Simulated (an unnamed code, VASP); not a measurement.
Be in VASP and in the unnamed code

The input INCAR:

```
SYSTEM = Be
  PREC = Accurate
  ENCUT = 600
  EDIFF = 1E-7
  ISMEAR = -1
  SIGMA = 0.1
  LREAL = .FALSE.
  LASPH = .TRUE.
  NELM = 120
  ALGO = Normal
  ISIF = 3
  LWAVE = .FALSE.
  LCHARG = .FALSE.
  GGA = RP
  IBRION = 2
  NSW = 80
  EDIFFG = -0.01
  GGA_COMPAT = .FALSE.
  NELMIN = 4
```

The input KPOINTS:

```
Automatic mesh
0
G
  15 15 15
  0 0 0
```

POSCAR

```
Be
1.0
    2.0615590750      0.0000000000      0.0000000000
    0.0000000000      2.0615590750      0.0000000000
    0.0000000000      0.0000000000      2.0615590750
Be
1
Direct
    0.0000000000      0.0000000000      0.0000000000
```

Input for the unnamed code:

```yaml
crystal:
  lattice:
    - [2.061559075, 0.0, 0.0]
    - [0.0, 2.061559075, 0.0]
    - [0.0, 0.0, 2.061559075]
  atoms:
    - { symbol: Be, position: [0.0, 0.0, 0.0] }
hamiltonian:
  xc: rpbe
  pseudopotentials:
    kind: paw
    paw:
      Be: "pseudopotentials/Be.paw"
basis:
  ecutwfc: 420
  fft_grid_basis: typed
kpoints:
  mp_grid: { grid: [15, 15, 15], shift: [0, 0, 0] }
magnetization:
  spin_polarized: false
scf:
  occupations: { method: fermi_dirac, width: 0.1 }
relax:
  max_steps: 60
  f_tol: 0.01
  cell: {}
```

Alike in both runs: task relaxation of cell and atoms; functional RPBE; k mesh 15 × 15 × 15; occupations fermi-dirac, width 0.1 eV; no spin polarisation.

|  | VASP | unnamed code |
| --- | --- | --- |
| version | VASP 6.6.1 | unnamed code |
| potentials or method | VASP PAW PBE potentials, release 64 (Be), cutoff 600 eV | plane waves (420 eV) with PAW, scalar-relativistic |
| valence electrons in the cell | 2 | 2 |

|  | VASP | unnamed code | unnamed code less VASP |
| --- | --- | --- | --- |
| relaxed volume (Å³/atom) | 10.53 | 10.53 | -0.002 |
| relaxed length of the cell vector where the two differ most in proportion (Å) | 2.192 | 2.192 | -0.0002 |

VASP's potentials were made for PBE, not for RPBE.

Noted on VASP's run: the volume moved by over 15 %.

How long it took:

- unnamed code: 2.9 s of wall time on 2 threads of an Arm Neoverse V1, started by `dft run input.yaml --threads 2 --pin off --max-ram 5120MiB --backend cpu --events-out ev --progress --plain --runs-dir out`.

Each run was timed once on a host shared with other jobs, which can slow it. The unnamed code's time covers its whole relaxation, of 8 steps. The unnamed code was a development build.
